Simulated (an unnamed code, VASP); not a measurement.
One calculation of SnO2, two programs

INCAR

```
SYSTEM = SnO2
PREC = Accurate
ENCUT = 520
EDIFF = 1E-6
ISMEAR = 0
SIGMA = 0.05
LREAL = .False.
LASPH = .True.
NELM = 60
ALGO = Normal
ISIF = 2
LWAVE = .False.
LCHARG = .False.
GGA = PE
IVDW = 12
NBANDS = 35
```

The input KPOINTS:

```
Automatic mesh
0
Gamma
  8 6 6
  0 0 0
```

The input POSCAR:

```
SnO2
1.0
    1.6186264610     -2.8035432689      0.0000000000
    1.6186264610      0.9345144230      4.2918257460
   -4.8558793830     -2.8035432689      0.0000000000
Sn O
2 4
Direct
    0.5336087425      0.5000000000      0.0000000000
   -0.0336087425      0.5000000000      0.5000000000
    0.4840600750      0.7308000579      0.7436000193
    1.0159399250      0.7308000579      0.2436000193
    0.4840600750      0.2691999421      0.2563999807
    1.0159399250      0.2691999421      0.7563999807
```

Input for the unnamed code:

```yaml
crystal:
  lattice:
    - [1.618626461, -2.8035432689, 0.0]
    - [1.618626461, 0.934514423, 4.291825746]
    - [-4.855879383, -2.8035432689, 0.0]
  atoms:
    - { symbol: Sn, position: [0.5336087425, 0.5, 0.0] }
    - { symbol: Sn, position: [-0.0336087425, 0.5, 0.5] }
    - { symbol: O, position: [0.484060075, 0.7308000579, 0.7436000193] }
    - { symbol: O, position: [1.015939925, 0.7308000579, 0.2436000193] }
    - { symbol: O, position: [0.484060075, 0.2691999421, 0.2563999807] }
    - { symbol: O, position: [1.015939925, 0.2691999421, 0.7563999807] }
basis:
  ecutwfc: 520.0
kpoints:
  mp_grid: { grid: [8, 6, 6] }
hamiltonian:
  xc: pbe
  pseudopotentials: { kind: paw, paw: { folder: soft_1 } }
  dispersion: d3bj
scf:
  occupations: { method: gaussian, width: 0.05 }
output:
  forces: true
  stress: true
  eigenvalues: true
```

Change from the starting cell: mode 4 frozen in at -0.000 Å and mode 5 at -0.109 Å (largest displacements).

Alike in both runs: task single point; functional PBE; dispersion D3(BJ); k mesh 8 × 6 × 6; occupations gaussian, width 0.05 eV; no spin polarisation.

```csv
,VASP,unnamed code
version,VASP 6.6.1,unnamed code
potentials or method,"VASP PAW PBE potentials, release 64 (Sn_d, O)","scalar-relativistic, plane waves, PAW"
plane-wave cutoff (eV),520,520
valence electrons in the cell,52,52
```

The unnamed code gave:

* gap on the k mesh at the Fermi level (eV): 1.50
* least direct gap on the mesh (eV): 1.50
* pressure (GPa): 0.4
* traceless stress, the component that is largest in VASP (GPa): -0.48
* rms of the force components (eV/Å): 0.417

Q: Estimate VASP's values.

A: gap on the k mesh at the Fermi level (eV): 1.48; least direct gap on the mesh (eV): 1.48; pressure (GPa): 1.1; traceless stress, the component that is largest in VASP (GPa): -0.49; rms of the force components (eV/Å): 0.425.

Atom by atom the forces differ by 0.029 eV/Å (rms over components).

Time and hardware:

- unnamed code: 7.3 s of wall time on 2 threads of an AMD EPYC 7R43 (Zen 3), started by `dft run input.yaml --threads 2 --pin off --max-ram 4096MiB --backend cpu --events-out ev --progress --plain --runs-dir out`.

Each run was timed once on a host shared with other jobs, which can slow it. A run may also have computed things that aren't shown. The unnamed code was a development build. These times show the scale of the cost.
